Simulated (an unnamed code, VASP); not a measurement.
# Ni: VASP beside the unnamed code

The input INCAR:

```
ALGO     = Normal         # electronic algorithm
DIPOL    = 0.5 0.5 0.500
EDIFF    = 1E-7           # SCF threshold, eV
ENCUT    = 520            # plane-wave cutoff, eV
GGA      = PE             # functional
IDIPOL   = 3            
ISIF     = 2              # what is computed and relaxed
ISMEAR   = -1             # smearing method
ISPIN    = 2              # spin polarisation
LASPH    = True           # aspherical terms in the spheres
LCHARG   = True           # write CHGCAR
LDIPOL   = True         
LELF     = True           # ELF
LMAXMIX  = 4              # l up to which the mixer works
LORBIT   = 11             # projections on sites
LREAL    = False          # projectors in reciprocal space
LVACPOTAV= True         
LVHAR    = True         
LWAVE    = False          # write WAVECAR
MAGMOM   = 1 1 1 1 1      # initial moments
NBANDS   = 37             # bands
NELM     = 150            # most SCF steps
PREC     = Accurate       # precision mode
SIGMA    = 0.05           # smearing width, eV
```

KPOINTS

```
k-points
0
Gamma
  15 10 1
```

POSCAR

```
Ni
1.0
    2.4880369134      0.0000000000      0.0000000000
    0.0000000000      3.5186155466      0.0000000000
    0.0000000000      0.0000000000     20.9761000000
Ni
5
Direct
    0.0000000000      0.0000000000      0.3813870590
    0.5000000000      0.5000000000      0.4406935293
    0.0000000000      0.0000000000      0.5000000000
    0.5000000000      0.5000000000      0.5593064707
    0.0000000000      0.0000000000      0.6186129410
```

Input for the unnamed code:

```yaml
crystal:
  lattice:
    - [2.4880369134, 0.0, 0.0]
    - [0.0, 3.5186155466, 0.0]
    - [0.0, 0.0, 20.9761]
  atoms:
    - { symbol: Ni, position: [0.0, 0.0, 0.381387059], spin: 1.0 }
    - { symbol: Ni, position: [0.5, 0.5, 0.4406935293], spin: 1.0 }
    - { symbol: Ni, position: [0.0, 0.0, 0.5], spin: 1.0 }
    - { symbol: Ni, position: [0.5, 0.5, 0.5593064707], spin: 1.0 }
    - { symbol: Ni, position: [0.0, 0.0, 0.618612941], spin: 1.0 }
magnetization:
  spin_polarized: true
kpoints:
  mp_grid: { grid: [15, 10, 1] }
scf:
  occupations: { method: fermi_dirac, width: 0.05 }
hamiltonian:
  xc: pbe
  pseudopotentials: { kind: all_electron, lapw: { basis_error: 0.001 } }
output:
  forces: true
  stress: true
  eigenvalues: true
  populations: true
  dos: { projected: true, de: 0.2, e_range: [-14, 8] }
efield:
  axis: 3
  amplitude: 0
  dipole_correction: true
```

Alike in both runs: task single point; functional PBE; k mesh 15 × 10 × 1; occupations fermi-dirac, width 0.05 eV; collinear spin.

|  | VASP | unnamed code |
| --- | --- | --- |
| version | VASP 6.6.1 | unnamed code |
| potentials or method | VASP PAW PBE potentials, release 64 (Ni), cutoff 520 eV | all-electron LAPW, scalar-relativistic |

```csv
,VASP,unnamed code,unnamed code less VASP
rms of the force components (eV/Å),0.328,0.335,+0.0064
net moment per atom (μB),0.72,0.73,+0.011
size of the moment on the site where the two differ most (μB),0.71,0.74,+0.026
```

Site moments also hang on the region over which each program counts them. Atom by atom the forces differ by 0.007 eV/Å (rms over components). The unnamed code ran all-electron here, and VASP with PAW potentials.

Time and hardware:

|  | VASP | unnamed code |
| --- | --- | --- |
| wall time | not given | 8.5 min |
| run on | 1 core | 3 threads |
| processor | Intel Xeon Platinum 8175M (Skylake/Cascade Lake) | Arm Neoverse V1 |
| launch command | `mpirun -np 1 vasp_std > vasp.out` | `dft run input.yaml --threads 3 --pin off --max-ram 9216MiB --backend cpu --events-out ev --progress --plain --runs-dir out` |

Each time is that of a single run on a host shared with other jobs, which can slow it. A run may also have computed things that aren't shown. The unnamed code was a development build.
